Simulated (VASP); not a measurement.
MnHg: single point with PBE

MnHg:

```
CELL_PARAMETERS angstrom
3.28800 0.00000 0.00000
0.00000 3.28800 0.00000
0.00000 0.00000 3.31300
ATOMIC_POSITIONS crystal
Hg 0.00000 0.00000 0.00000
Mn 0.50000 0.50000 0.50000
```

* Program: VASP 6.6.1
* Task: single point
* Functional: PBE
* Potentials or basis: VASP PAW PBE potentials, release 64 (Hg, Mn_pv)
* Cutoff: 520 eV
* k mesh: 8 × 8 × 8
* Occupations: fermi-dirac, width 0.05 eV
* Spin: no spin polarisation
* Dipole correction: no
* Further INCAR settings: ALGO = Normal; EDIFF = 1e-06; NBANDS = 20

```
Pressure               : -13.3 GPa
Band gap on the k mesh : zero (an odd number of electrons rules out a gap without spin polarisation)
```

Levels at points of the mesh, in eV from the Fermi level:
```
           k point  band 10  band 11  band 12  band 13  band 14  band 15  band 16  band 17
(0.00, 0.00, 0.00)    -0.73    -0.71     0.27     0.27     0.28     5.71     5.93     5.93
(0.50, 0.00, 0.00)    -4.13    -1.06    -0.58    -0.54     0.08     0.78    10.99    11.18
(0.50, 0.50, 0.00)    -0.81    -0.81    -0.46     0.18     0.18     0.49     2.44     4.47
(0.00, 0.00, 0.50)    -4.16    -1.07    -0.54    -0.54     0.09     0.73    11.11    11.11
(0.50, 0.00, 0.50)    -0.86    -0.84    -0.49     0.18     0.19     0.47     2.41     4.40
(0.50, 0.50, 0.50)    -1.93    -1.93     0.50     0.51     1.08     5.40     5.40     5.46
```

It took 61 s on 1 thread of Oxide Virtual Turin-like Processor (shared host), peak memory 0.15 GiB.

Caveat: the cell stands under tension; spin-orbit coupling is left out, which moves the levels of the heavy elements; the run has no spin polarisation. Spin polarisation is off, so any magnetic state and its effect on volume and gap are missing.
